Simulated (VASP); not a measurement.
# GaN in VASP: single point with PBE

Aim: the single point of GaN with PBE.

Program: VASP 6.6.1. These are calculated values, not measurements. Logs are shortened: lines on timing, memory, paths and dates and some standing lists are left out, and cuts for length are marked.

### 1 The cell of the first run

The cell holds a disordered packing, 14 atoms: a = 5.476 Å, b = 5.747 Å, c = 5.589 Å, α = 90.20°, β = 95.41°, γ = 92.01°.

### 2 Single point, PBE

File INCAR:

```
SYSTEM = GaN
  ALGO = Normal
  EDIFF = 1E-6
  ENCUT = 520
  GGA = PE
  ISIF = 2
  ISMEAR = -1
  LASPH = .True.
  LCHARG = .False.
  LREAL = .False.
  LWAVE = .False.
  NBANDS = 76
  NELM = 60
  PREC = Accurate
  SIGMA = 0.2482
```

File KPOINTS:

```
k-points
0
Gamma
  4 4 4
  0 0 0
```

File POSCAR:

```
GaN
1.0
    5.4688290000     -0.0987570000     -0.2611840000
   -0.0987570000      5.7463480000     -0.0120910000
   -0.2611840000     -0.0120910000      5.5829250000
Ga N
7 7
Direct
    0.9866061796      0.7412086205      0.9303267528
    0.6069948088      0.5684288893      0.7129204946
    0.8579581772      0.9531969706      0.4271442096
    0.1202063856      0.2393969248      0.1303131448
    0.4893543633      0.7638023541      0.1563846590
    0.5408265860      0.2512859226      0.9508536708
    0.0488873078      0.4946014602      0.5159057011
    0.7859899329      0.0220560852      0.9869836375
    0.2726307085      0.4605251544      0.8161383103
    0.1782857253      0.9617749810      0.6042714620
    0.3923895479      0.9661894316      0.7260656114
    0.7375157838      0.5259058485      0.1194119693
    0.2362619154      0.9127326818      0.2436339439
    0.7909195482      0.3053250199      0.4668185369
```

Potentials or basis: VASP PAW PBE potentials, release 64 (Ga_d, N).

Run with:

```sh
$ cat potpaw_PBE.64/Ga_d/POTCAR potpaw_PBE.64/N/POTCAR > POTCAR
$ mpirun -np 1 vasp_std > vasp.out
```

OUTCAR:

```text
SYSTEM = GaN
   EDIFF = 1E-6
   ENCUT = 520
   GGA = PE
   ISIF = 2
   ISMEAR = -1
   LASPH = .True.
   LREAL = .False.
   NELM = 60
   PREC = Accurate

 ion  position               nearest neighbor table
   1  0.987  0.741  0.930-   8 2.02  12 2.16  13 2.31   2 2.48   7 2.77   5 2.92
   2  0.607  0.568  0.713-   9 2.05   6 2.30  12 2.33   1 2.48   7 2.80   5 2.86
   3  0.858  0.953  0.427-  10 1.93  14 2.08   5 2.61   4 2.80   7 2.90
   4  0.120  0.239  0.130-  13 2.08   8 2.26   6 2.60   7 2.67   3 2.80
   5  0.489  0.764  0.156-  13 1.76  12 1.98   3 2.61   2 2.86   1 2.92
   6  0.541  0.251  0.951-   8 1.91   9 2.02  12 2.05  11 2.15   2 2.30   4 2.60
   7  0.049  0.495  0.516-  14 1.75   9 2.00   4 2.67   1 2.77   2 2.80   3 2.90
   8  0.786  0.022  0.987-   6 1.91   1 2.02   4 2.26
   9  0.273  0.461  0.816-   7 2.00   6 2.02   2 2.05
  10  0.178  0.962  0.604-  11 1.30   3 1.93
  11  0.392  0.966  0.726-  10 1.30   6 2.15
  12  0.738  0.526  0.119-   5 1.98   6 2.05   1 2.16   2 2.33
  13  0.236  0.913  0.244-   5 1.76   4 2.08   1 2.31
  14  0.791  0.305  0.467-   7 1.75   3 2.08

  LATTYP: Found a triclinic cell.
 ALAT       =     5.7472092771
 B/A-ratio  =     1.3568194183
 C/A-ratio  =     1.7573836787
 COS(alpha) =     0.0006071409
 COS(beta)  =     0.5861384741
 COS(gamma) =     0.7123745087

  Lattice vectors:

 A1 = (   0.0987570000,  -5.7463480000,   0.0120910000)
 A2 = (  -5.3700720000,  -5.6475910000,   0.2732750000)
 A3 = (   5.8287700000,  -5.8330140000,  -5.8320180000)

Analysis of symmetry for initial positions (statically):
=====================================================================
 Subroutine PRICEL returns:
 Original cell was already a primitive cell.

 Routine SETGRP: Setting up the symmetry group for a
 triclinic supercell.

 Subroutine GETGRP returns: Found  1 space group operations
 (whereof  1 operations were pure point group operations)
 out of a pool of  2 trial point group operations.

The static configuration has the point symmetry C_1 .

Analysis of symmetry for dynamics (positions and initial velocities):
=====================================================================
 Subroutine PRICEL returns:
 Original cell was already a primitive cell.

 Routine SETGRP: Setting up the symmetry group for a
 triclinic supercell.

 Subroutine GETGRP returns: Found  1 space group operations
 (whereof  1 operations were pure point group operations)
 out of a pool of  2 trial point group operations.

The dynamic configuration has the point symmetry C_1 .

 Subroutine INISYM returns: Found  1 space group operations
 (whereof  1 operations are pure point group operations),
 and found     1 'primitive' translations

----------------------------------------------------------------------------------------

                                     Primitive cell

  volume of cell :     175.0000

  direct lattice vectors                    reciprocal lattice vectors
     5.468829000 -0.098757000 -0.261184000     0.183321640  0.003168634  0.008583134
    -0.098757000  5.746348000 -0.012091000     0.003168634  0.174079133  0.000525242
    -0.261184000 -0.012091000  5.582925000     0.008583134  0.000525242  0.179520256

  length of vectors
     5.475952945  5.747209277  5.589044179     0.183549814  0.174108761  0.179726093

  position of ions in fractional coordinates (direct lattice)
     0.986606180  0.741208620  0.930326753
     0.606994809  0.568428889  0.712920495
     0.857958177  0.953196971  0.427144210
     0.120206386  0.239396925  0.130313145
     0.489354363  0.763802354  0.156384659
     0.540826586  0.251285923  0.950853671
     0.048887308  0.494601460  0.515905701
     0.785989933  0.022056085  0.986983638
     0.272630709  0.460525154  0.816138310
     0.178285725  0.961774981  0.604271462
     0.392389548  0.966189432  0.726065611
     0.737515784  0.525905849  0.119411969
     0.236261915  0.912732682  0.243633944
     0.790919548  0.305325020  0.466818537

  ion indices of the primitive-cell ions
   primitive index   ion index
                 1           1
                 2           2
                 3           3
                 4           4
                 5           5
                 6           6
                 7           7
                 8           8
                 9           9
                10          10
                11          11
                12          12
                13          13
                14          14

----------------------------------------------------------------------------------------

 KPOINTS: k-points

Automatic generation of k-mesh.
 Grid dimensions read from file:
 generate k-points for:    4    4    4

 Generating k-lattice:

  Cartesian coordinates                     Fractional coordinates (reciprocal lattice)
     0.045830410  0.000792159  0.002145783     0.250000000  0.000000000  0.000000000
     0.000792159  0.043519783  0.000131311     0.000000000  0.250000000  0.000000000
     0.002145783  0.000131311  0.044880064    -0.000000000  0.000000000  0.250000000

  Length of vectors
     0.045887453  0.043527190  0.044931523

  Shift w.r.t. Gamma in fractional coordinates (k-lattice)
     0.000000000  0.000000000  0.000000000

 Subroutine IBZKPT returns following result:
 ===========================================

 Found     36 irreducible k-points:

 Following reciprocal coordinates:
            Coordinates               Weight
  0.000000  0.000000  0.000000      1.000000
  0.250000 -0.000000  0.000000      2.000000
  0.500000 -0.000000  0.000000      1.000000
  0.000000  0.250000  0.000000      2.000000
  0.250000  0.250000  0.000000      2.000000
  0.500000  0.250000 -0.000000      2.000000
[... 16 lines left out ...]
 -0.000000 -0.250000  0.250000      2.000000
  0.250000 -0.250000  0.250000      2.000000
 [... further k-points ...]
   k-points           NKPTS =     36   k-points in BZ     NKDIM =     36   number of bands    NBANDS=     76
   number of dos      NEDOS =    301   number of ions     NIONS =     14
   total plane-waves  NPLWV =  84672
   dimension x,y,z NGX =    42 NGY =   48 NGZ =   42
   dimension x,y,z NGXF=    84 NGYF=   96 NGZF=   84
   ions per type =               7   7
   NGX,Y,Z   is equivalent  to a cutoff of  12.75, 13.88, 12.49 a.u.
   NGXF,Y,Z  is equivalent  to a cutoff of  25.50, 27.77, 24.99 a.u.
 SYSTEM =  GaN
   PREC   = accura    normal or accurate (medium, high low for compatibility)
   ISTART =      0    job   : 0-new  1-cont  2-samecut
   ICHARG =      2    charge: 1-file 2-atom 10-const
   ISPIN  =      1    spin polarized calculation?
   LNONCOLLINEAR =      F non collinear calculations
   LSORBIT =      F    spin-orbit coupling
   LASPH  =      T    aspherical Exc in radial PAW
   ENCUT  =  520.0 eV  38.22 Ry    6.18 a.u.  10.18 10.69 10.39*2*pi/ulx,y,z
   NELM   =     60;   NELMIN=  2; NELMDL= -5     # of ELM steps
   EDIFF  = 0.1E-05   stopping-criterion for ELM
   LREAL  =      F    real-space projection
   EDIFFG = 0.1E-04   stopping-criterion for IOM
   NSW    =      0    number of steps for IOM
   IBRION =     -1    ionic relax: 0-MD 1-quasi-New 2-CG
   NFREE  =      0    steps in history (QN), initial steepest desc. (CG)
   ISIF   =      2    stress and relaxation
   ISYM   =      2    0-nonsym 1-usesym 2-fastsym
   POTIM  = 0.5000    time-step for ionic-motion
   TEBEG  =    0.0;   TEEND  =   0.0 temperature during run
   PSTRESS=    0.0 pullay stress
   NELECT =     126.0000    total number of electrons
   NUPDOWN=      -1.0000    fix difference up-down
   EMIN   =  10.00;   EMAX   =-10.00  energy-range for DOS
   EFERMI =   0.00;   METHOD = LEGACY
   ISMEAR =    -1;   SIGMA  =   0.25  broadening in eV -4-tet -1-fermi 0-gaus
   EFERMI_NEDOS =   21; number of points for ismear=-14 and -15
   IALGO  =     38    algorithm
   IMIX   =      4    mixing-type and parameters
     AMIX     =   0.40;   BMIX     =  1.00
     AMIX_MAG =   1.60;   BMIX_MAG =  1.00
  volume/ion in A,a.u.               =      12.50        84.35
  Fermi-wavevector in a.u.,A,eV,Ry     =   1.467300  2.772796 29.292938  2.152970
  Thomas-Fermi vector in A             =   2.582935
   LORBIT       =      0    0 simple, 1 ext, 2 COOP (PROOUT), +10 PAW based schemes
   GGA     = PE    functional components
   LHFCALC =     F    Hartree Fock is set to
   AEXX    =    0.0000 exact exchange contribution
   IVDW    =     0    specifies the selected vdW correction
   LEPSILON=     F    determine dielectric tensor
   LRPA    =     F    only Hartree local field effects (RPA)
 non-spin polarized calculation
  energy-cutoff  :      520.00
  volume of cell :      175.00
 maximum number of plane-waves:      4730
 NGX is ok and might be reduce to    42

 number of electron     125.9999975 magnetization

 Free energy of the ion-electron system (eV)
  ---------------------------------------------------
  ext. energy  EPLUGINS =         0.00000000
  ---------------------------------------------------
  free energy    TOTEN  =       -67.50501073 eV

  energy without entropy =      -66.69677514  energy(sigma->0) =      -67.10089293

 E-fermi :   5.7395     XC(G=0): -11.3629

 val. band max:        5.7223415255   @ k =  -0.0000   0.5000   0.5000
 cond. band min:       5.7554037889   @ k =  -0.0000   0.5000   0.5000
 fundamental gap:      0.0330622634
 Fermi energy:         5.7395321073

 k-point     1 :       0.0000    0.0000    0.0000
  band No.  band energies     occupation
      1     -14.8176      2.00000
      2     -11.1043      2.00000
      3     -10.6897      2.00000
      4     -10.3277      2.00000
      5     -10.1025      2.00000
      6      -9.9883      2.00000
[... 67 lines left out ...]
     74      10.8637      0.00000
     75      11.0138      0.00000
[... 1792 lines left out ...]
     74      10.6536      0.00000
     75      10.8315      0.00000

 [... further k-points ...]

 [bands above 75 left out]

------------------------ aborting loop because EDIFF is reached ----------------------------------------

  FORCE on cell =-STRESS in cart. coord.  units (eV):
  Direction    XX          YY          ZZ          XY          YZ          ZX
  --------------------------------------------------------------------------------------
  -------------------------------------------------------------------------------------
  Total        4.9377647      6.4822769      6.8272879      4.0944730     -3.4830845      0.5910938
  in kB       45.2067171     59.3471892     62.5058684     37.4861285    -31.8886835      5.4116411
  external PRESSURE =      55.6865916 kB  Pullay stress =       0.0000000 kB

 VOLUME and BASIS-vectors are now :
 -----------------------------------------------------------------------------
  energy-cutoff  :      520.00
  volume of cell :      175.00
      direct lattice vectors                 reciprocal lattice vectors
     5.468829000 -0.098757000 -0.261184000     0.183321640  0.003168634  0.008583134
    -0.098757000  5.746348000 -0.012091000     0.003168634  0.174079133  0.000525242
    -0.261184000 -0.012091000  5.582925000     0.008583134  0.000525242  0.179520256

 POSITION                                       TOTAL-FORCE (eV/Angst)
 -----------------------------------------------------------------------------------
      5.07939      4.15056      4.92730         0.263905      0.635498      1.594224
      3.07721      3.19783      3.81477        -0.373872      1.567864     -2.661380
      4.48633      5.38751      2.14910        -1.354449      1.119725      0.051302
      0.59971      1.36221      0.69324        -0.897677     -0.410973     -0.096522
      2.55992      4.33886      0.73604         2.452837     -1.143357     -0.321311
      2.68452      1.37907      5.16425         0.825121     -1.968822      0.997676
      0.08376      2.83109      2.86151         2.953261      0.860941      0.149072
      4.03848      0.03719      5.30470         1.562349      0.554586      1.850436
      1.23233      2.60955      4.47966        -0.509984      0.494639     -0.057794
      0.72221      5.50178      3.31541         6.063011     -0.196666      4.051769
      1.86086      5.50453      3.93940        -5.301868     -0.144381     -2.848052
      3.95022      2.94776      0.46768        -0.644040      0.529517     -1.690490
      1.13830      5.21860      1.28745        -2.120162      0.148318     -1.800169
      4.17333      1.67075      2.39595        -2.918432     -2.046889      0.781238
 -----------------------------------------------------------------------------------
    total drift:                               -0.000007     -0.001525     -0.000037

  FREE ENERGIE OF THE ION-ELECTRON SYSTEM (eV)
  ---------------------------------------------------
  free  energy   TOTEN  =       -67.5050107255 eV

  energy  without entropy=      -66.6967751425  energy(sigma->0) =      -67.10089293
```

Run time: 6.3 min. Hardware: 1 thread of Intel Xeon 6975P-C (Granite Rapids), shared host; peak memory 0.46 GiB.

Results:

| Quantity | Value |
| --- | --- |
| Free energy | -67.5050 eV |
| Pressure | 5.6 GPa |
| Largest force | 7.295 eV/Å |
| Band gap on the k mesh | 0.03 eV |

Forces in eV/Å, atoms in the order of the input:
```
Ga   0.264  0.635  1.594
Ga  -0.374  1.568 -2.661
Ga  -1.354  1.120  0.051
Ga  -0.898 -0.411 -0.097
Ga   2.453 -1.143 -0.321
Ga   0.825 -1.969  0.998
Ga   2.953  0.861  0.149
N    1.562  0.555  1.850
N   -0.510  0.495 -0.058
N    6.063 -0.197  4.052
N   -5.302 -0.144 -2.848
N   -0.644  0.530 -1.690
N   -2.120  0.148 -1.800
N   -2.918 -2.047  0.781
```

Stress tensor (GPa, compression positive):
```
 4.52  3.75  0.54
 3.75  5.93 -3.19
 0.54 -3.19  6.25
```

Levels at points of the mesh, in eV from the valence-band top:
| k point | band 59 | band 60 | band 61 | band 62 | band 63 | band 64 | band 65 | band 66 | band 67 | band 68 |
| --- | --- | --- | --- | --- | --- | --- | --- | --- | --- | --- |
| (0.00, 0.00, 0.00) | -2.04 | -1.69 | -1.36 | -0.86 | -0.40 | 0.73 | 1.03 | 1.47 | 1.87 | 2.05 |
| (0.50, 0.00, 0.00) | -1.75 | -1.34 | -1.09 | -0.95 | -0.28 | 0.18 | 0.85 | 1.26 | 1.58 | 2.31 |
| (0.00, 0.50, 0.00) | -1.60 | -1.23 | -1.07 | -0.51 | -0.02 | 0.14 | 0.73 | 1.00 | 1.70 | 1.88 |
| (0.50, 0.50, 0.00) | -1.75 | -1.18 | -0.71 | -0.59 | -0.27 | 0.11 | 0.41 | 0.74 | 1.31 | 1.84 |
| (0.00, 0.00, 0.50) | -1.80 | -1.57 | -1.41 | -0.98 | -0.44 | 0.17 | 1.25 | 1.30 | 1.73 | 2.27 |
| (0.50, 0.00, 0.50) | -1.81 | -1.47 | -0.89 | -0.81 | -0.10 | 0.46 | 0.62 | 1.14 | 1.66 | 2.15 |
| (0.00, 0.50, 0.50) | -1.81 | -1.66 | -0.95 | -0.45 | 0.00 | 0.03 | 0.42 | 1.29 | 1.62 | 1.98 |
| (0.50, 0.50, 0.50) | -2.13 | -1.81 | -0.89 | -0.76 | -0.06 | 0.21 | 0.60 | 0.98 | 1.50 | 2.12 |

Caveat: the atoms stand as in a frame of molecular dynamics; semilocal functionals underestimate gaps, and a narrow one can read as zero.
